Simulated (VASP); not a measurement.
Wanted: the native input for a VASP 6.6.1 run.

```yaml
Task: single point
Functional: r2SCAN
Potentials_or_basis: VASP PAW PBE potentials, release 64 (W_sv)
Cutoff: 520 eV
k_mesh: 15 × 15 × 4
Occupations: fermi-dirac, width 0.1 eV
Spin: no spin polarisation
Dipole_correction: no
Further_INCAR_settings: ALGO = Normal; EDIFF = 1e-06; NBANDS = 36
```

W:

```
CELL_PARAMETERS angstrom
2.87121 0.00000 0.00000
-1.43560 2.48654 0.00000
0.00000 0.00000 10.20978
ATOMIC_POSITIONS crystal
W 0.00000 0.00000 0.00000
W 0.00000 0.00000 0.50000
W 0.33333 0.66667 0.25000
W 0.66667 0.33333 0.75000
```

This isn't the form of W at room conditions, which is bcc.

The input as run:

POSCAR

```
W
1.0
    2.8712092505      0.0000000000      0.0000000000
   -1.4356046253      2.4865401505      0.0000000000
    0.0000000000      0.0000000000     10.2097837876
W
4
Direct
    1.0000000000      0.0000000000      1.0000000000
    0.0000000000      1.0000000000      0.5000000000
    0.3333333333      0.6666666667      0.2500000000
    0.6666666667      0.3333333333      0.7500000000
```

INCAR.step1

```
SYSTEM = W
ALGO = Normal ; EDIFF = 1E-4
ENCUT = 520 ; GGA = PE
ISMEAR = -1 ; LASPH = .TRUE.
LCHARG = .FALSE. ; LREAL = .FALSE.
LWAVE = .TRUE. ; NBANDS = 36
NELM = 60 ; PREC = Accurate
SIGMA = 0.1
```

INCAR.step2

```
SYSTEM = W
ALGO = Normal ; EDIFF = 1E-6
ENCUT = 520 ; ISIF = 2
ISMEAR = -1 ; ISTART = 1
LASPH = .TRUE. ; LCHARG = .TRUE.
LELF = .TRUE. ; LMIXTAU = .TRUE.
LREAL = .FALSE. ; LVHAR = .TRUE.
LWAVE = .FALSE. ; METAGGA = R2SCAN
NBANDS = 36 ; NELM = 60
PREC = Accurate ; SIGMA = 0.1
```

KPOINTS

```
k-points
0
G
  15 15 4
  0 0 0
```

Potentials or basis: VASP PAW PBE potentials, release 64 (W_sv).

Run with:

```sh
$ cat potpaw_PBE.64/W_sv/POTCAR > POTCAR
$ cp INCAR.step1 INCAR
$ mpirun -np 1 vasp_std > vasp.out
$ cp INCAR.step2 INCAR
$ mpirun -np 1 vasp_std > vasp.out
```

Results of the run:

```yaml
Pressure: -26.1 GPa
Band_gap_on_the_k_mesh: zero (bands 28 and 29 overlap by 1.39 eV)
```

Caveat: the stress differs along the axes, from -28 to -23 GPa; the PAW data sets were made with another functional, which shifts forces and pressure a little; spin-orbit coupling is left out, which moves the levels of the heavy elements.

Run time: 8.6 min on 1 thread of Intel(R) Xeon(R) Platinum 8488C (Sapphire Rapids), on a shared host, peak memory 0.31 GiB.
